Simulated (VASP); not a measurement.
# AlCo (rocksalt type) (Fm-3m) in VASP: notebook, part 2 of 2

VASP 6.6.1. Earlier steps stand in the parts before.

**3. Relaxation of cell and atoms, PBE**

This run uses another cell than the first one, of 14.06 Å³/atom.

INCAR reads:

```
SYSTEM = AlCo
  PREC = Accurate
  ENCUT = 600
  EDIFF = 1E-7
  ISMEAR = -1
  SIGMA = 0.05
  LREAL = .FALSE.
  LASPH = .TRUE.
  NELM = 120
  ALGO = Normal
  ISIF = 3
  LWAVE = .FALSE.
  LCHARG = .FALSE.
  GGA = PE
  IBRION = 2
  NSW = 60
  EDIFFG = -0.005
  GGA_COMPAT = .FALSE.
  NELMIN = 4
```

KPOINTS reads:

```
regular mesh
0
G
  14 14 14
  0 0 0
```

POSCAR reads:

```
AlCo
1.0
    0.0000000000      2.4137972614      2.4137972614
    2.4137972614      0.0000000000      2.4137972614
    2.4137972614      2.4137972614      0.0000000000
Co Al
1 1
Direct
    0.0000000000      0.0000000000      0.0000000000
    0.5000000000      0.5000000000      0.5000000000
```

Potentials or basis: VASP PAW PBE potentials, release 64 (Co, Al).

The run is started by

```
> cat potpaw_PBE.64/Co/POTCAR potpaw_PBE.64/Al/POTCAR > POTCAR
> mpirun -np 1 vasp_std > vasp.out
```

OUTCAR:

```text
SYSTEM = AlCo
   PREC = Accurate
   ENCUT = 600
   EDIFF = 1E-7
   ISMEAR = -1
   LREAL = .FALSE.
   LASPH = .TRUE.
   NELM = 120
   ISIF = 3
   GGA = PE
   IBRION = 2
   NSW = 60
   EDIFFG = -0.005
   NELMIN = 4

 ion  position               nearest neighbor table
   1  0.000  0.000  0.000-   2 2.41   2 2.41   2 2.41   2 2.41   2 2.41   2 2.41
   2  0.500  0.500  0.500-   1 2.41   1 2.41   1 2.41   1 2.41   1 2.41   1 2.41

  LATTYP: Found a face centered cubic cell.
 ALAT       =     4.8275945228

  Lattice vectors:

 A1 = (   0.0000000000,   2.4137972614,   2.4137972614)
 A2 = (   2.4137972614,   0.0000000000,   2.4137972614)
 A3 = (   2.4137972614,   2.4137972614,   0.0000000000)

Analysis of symmetry for initial positions (statically):
=====================================================================
 Subroutine PRICEL returns:
 Original cell was already a primitive cell.

 Routine SETGRP: Setting up the symmetry group for a
 face centered cubic supercell.

 Subroutine GETGRP returns: Found 48 space group operations
 (whereof 48 operations were pure point group operations)
 out of a pool of 48 trial point group operations.

The static configuration has the point symmetry O_h .

Analysis of symmetry for dynamics (positions and initial velocities):
=====================================================================
 Subroutine PRICEL returns:
 Original cell was already a primitive cell.

 Routine SETGRP: Setting up the symmetry group for a
[... 225 lines left out ...]

 number of electron      12.0000004 magnetization

 Free energy of the ion-electron system (eV)
  ---------------------------------------------------
  ext. energy  EPLUGINS =         0.00000000
  ---------------------------------------------------
  free energy    TOTEN  =       -10.33813537 eV

  energy without entropy =      -10.32555142  energy(sigma->0) =      -10.33184340

 E-fermi :   8.3061     XC(G=0): -11.3801

 val. band max:        8.2979187733   @ k =  -0.4286   0.3571   0.0000
 cond. band min:       8.3061776576   @ k =  -0.3571   0.2857   0.1429
 fundamental gap:      0.0082588843
 Fermi energy:         8.3060624114

 k-point     1 :       0.0000    0.0000    0.0000
  band No.  band energies     occupation
      1      -1.4482      2.00000
      2       6.8988      2.00000
      3       6.8988      2.00000
      4       6.8988      2.00000
      5       7.0415      2.00000
      6       7.0415      2.00000
      7      15.5927      0.00000
      8      15.5927      0.00000
      9      15.5927      0.00000
     10      19.4902      0.00000
[... 287 lines left out ...]
 k-point    24 :       0.2857    0.1429    0.0000
  band No.  band energies     occupation
      1       0.0207      2.00000
      2       6.2670      2.00000
      3       6.4676      2.00000
      4       6.8695      2.00000
      5       7.2515      2.00000
      6       7.4119      2.00000
      7      11.3983      0.00000
      8      13.4659      0.00000
      9      15.7730      0.00000
     10      16.0435      0.00000

 [... further k-points ...]

------------------------ aborting loop because EDIFF is reached ----------------------------------------

  FORCE on cell =-STRESS in cart. coord.  units (eV):
  Direction    XX          YY          ZZ          XY          YZ          ZX
  --------------------------------------------------------------------------------------
  -------------------------------------------------------------------------------------
  Total       -0.0003007     -0.0003007     -0.0003007      0.0000000     -0.0000000      0.0000000
  in kB       -0.0175625     -0.0175625     -0.0175625      0.0000000     -0.0000000      0.0000000
  external PRESSURE =      -0.0175625 kB  Pullay stress =       0.0000000 kB
[... 17 lines left out ...]
  FREE ENERGIE OF THE ION-ELECTRON SYSTEM (eV)
  ---------------------------------------------------
  free  energy   TOTEN  =       -10.3381353748 eV

  energy  without entropy=      -10.3255514236  energy(sigma->0) =      -10.33184340

 reached required accuracy - stopping structural energy minimisation
```

Run time: 68 s. Hardware: 1 thread of Intel Xeon 8481C, shared host; peak memory 0.2 GiB.

What came out:

| Item | Value |
| --- | --- |
| Free energy | -10.3381 eV |
| Relaxed volume | 13.72 Å³/atom |
| Relaxed cell | a = 3.385 Å, b = 3.385 Å, c = 3.385 Å, α = 60.00°, β = 60.00°, γ = 60.00° |
| Space group after relaxing (to 0.1 Å) | Fm-3m (No. 225) |
| Energy gained by relaxing | 3.2 meV/atom |
| Ionic steps | 3 |
| Pressure after relaxing | 0.0 GPa |
| Band gap on the k mesh | zero (bands 6 and 7 overlap by 0.18 eV) |

The path:
```
step  energy change (eV)  largest force (eV/Å)  pressure (GPa)  volume (Å³)
   1              0.0000                0.0000           -2.86        28.13
   2             -0.0049                0.0000            1.44        27.12
   3             -0.0063                0.0000            0.00        27.43
```

Final structure:
```xyz
2
Lattice="0.0000 2.3938 2.3938 2.3938 0.0000 2.3938 2.3938 2.3938 0.0000" Properties=species:S:1:pos:R:3 pbc="T T T"
Co    0.0000    0.0000    0.0000
Al    2.3938    2.3938    2.3938
```

Caveat: the run has no spin polarisation. Spin polarisation is off, so any magnetic state and its effect on volume and gap are missing.

**4. Single point, PBE (8.51 Å³/atom)**

This run uses another cell than the first one, of 8.51 Å³/atom.

INCAR reads:

```
SYSTEM = AlCo
  PREC = Accurate
  ENCUT = 600
  EDIFF = 1E-6
  ISMEAR = -1
  SIGMA = 0.05
  LREAL = .False.
  LASPH = .True.
  NELM = 120
  ALGO = Normal
  ISIF = 2
  LWAVE = .False.
  LCHARG = .True.
  GGA = PE
  LELF = .True.
  LVHAR = .True.
  NBANDS = 13
  GGA_COMPAT = .False.
```

KPOINTS reads:

```
regular mesh
0
Gamma
  16 16 16
  0 0 0
```

POSCAR reads:

```
AlCo
1.0
    0.0000000000      2.0414243952      2.0414243952
    2.0414243952      0.0000000000      2.0414243952
    2.0414243952      2.0414243952      0.0000000000
Co Al
1 1
Direct
    0.0000000000      0.0000000000      0.0000000000
    0.5000000000      0.5000000000      0.5000000000
```

The run is started by

```
> cat potpaw_PBE.64/Co/POTCAR potpaw_PBE.64/Al/POTCAR > POTCAR
> mpirun -np 1 vasp_std > vasp.out
```

Run time: 34 s. Hardware: 1 thread of Intel Xeon 8481C, shared host; peak memory 0.17 GiB.

Results (log left out):

```
Free energy            : -6.9935 eV
Pressure               : 154.4 GPa
Band gap on the k mesh : zero (bands 6 and 7 overlap by 0.40 eV)
```

Levels at points of the mesh, in eV from the Fermi level:
```
           k point  band 2  band 3  band 4  band 5  band 6  band 7  band 8  band 9  band 10  band 11
(0.00, 0.00, 0.00)   -3.39   -3.39   -3.39   -2.88   -2.88   11.28   11.28   11.28    12.43    14.06
(0.50, 0.00, 0.00)   -6.79   -3.76   -3.76   -1.38   -1.38    0.41    8.77    8.77    11.51    13.22
(0.50, 0.50, 0.00)   -5.55   -5.38   -2.05   -1.00   -1.00    1.37    2.92    2.92     9.09    12.11
```

Caveat: the cell stands under pressure; the run has no spin polarisation.

**5. The runs side by side**

| task | cell | k mesh | gap on the mesh (eV) | pressure (GPa) |
| --- | --- | --- | --- | --- |
| single point | a = 3.386 Å, angles 60.0°, 2 atoms | 14 × 14 × 14 | none | -0.1 |
| relaxation of cell and atoms | relaxed from a = 3.414 Å, angles 60.0°, 2 atoms | 14 × 14 × 14 | none | 0.0 |
| single point | a = 2.887 Å, angles 60.0°, 2 atoms | 16 × 16 × 16 | none | 154.4 |

Alike in all rows: level PBE; potentials or basis VASP PAW PBE potentials, release 64 (Co, Al); no spin polarisation; cutoff (eV) 600; smearing fermi-dirac 0.05 eV.

Caveats: the run has no spin polarisation; the cell stands under pressure (at least some runs).

Total energies depend on the potentials used, so only differences within one code and one set of settings carry meaning.

The gap in the log of VASP goes by the Fermi energy; the results here count the filled bands.